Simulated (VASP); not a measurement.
A run of VASP 6.6.1:

INCAR

```
SYSTEM = WS2
PREC = Accurate
ENCUT = 400
EDIFF = 1E-6
ISMEAR = 0
SIGMA = 0.04
LREAL = .FALSE.
LASPH = .TRUE.
NELM = 120
ALGO = Normal
ISIF = 2
LWAVE = .FALSE.
LCHARG = .TRUE.
LDIPOL = .TRUE.
IDIPOL = 3
DIPOL = 0.5 0.5 0.379
GGA = PS
IVDW = 12
LELF = .TRUE.
LVHAR = .TRUE.
LVACPOTAV = .TRUE.
NBANDS = 20
GGA_COMPAT = .FALSE.
NELMDL = -8
```

Contents of KPOINTS:

```
Automatic mesh
0
G
  12 12 1
  0 0 0
```

The input POSCAR:

```
WS2
1.0
    3.1524280129      0.0000000000      0.0000000000
   -1.5762140065      2.7300827428      0.0000000000
    0.0000000000      0.0000000000     24.5400000000
S W
2 1
Direct
    0.6666666667      0.3333333333      0.3157664659
    0.6666666667      0.3333333333      0.4429029555
    0.3333333333      0.6666666667      0.3793598282
```

Potentials or basis: VASP PAW PBE potentials, release 64 (S, W_sv).

Run with:

```console
$ cat potpaw_PBE.64/S/POTCAR potpaw_PBE.64/W_sv/POTCAR > POTCAR
$ mpirun -np 1 vasp_std > vasp.out
```

Hardware: 1 thread of Intel(R) Xeon(R) Platinum 8488C (Sapphire Rapids) (shared host).

Question: How long does it take, and how much memory?

Answer: It took 98 s on 1 thread of Intel(R) Xeon(R) Platinum 8488C (Sapphire Rapids) (shared host), peak memory 0.31 GiB. Counts: scf iterations 25, k points 19.
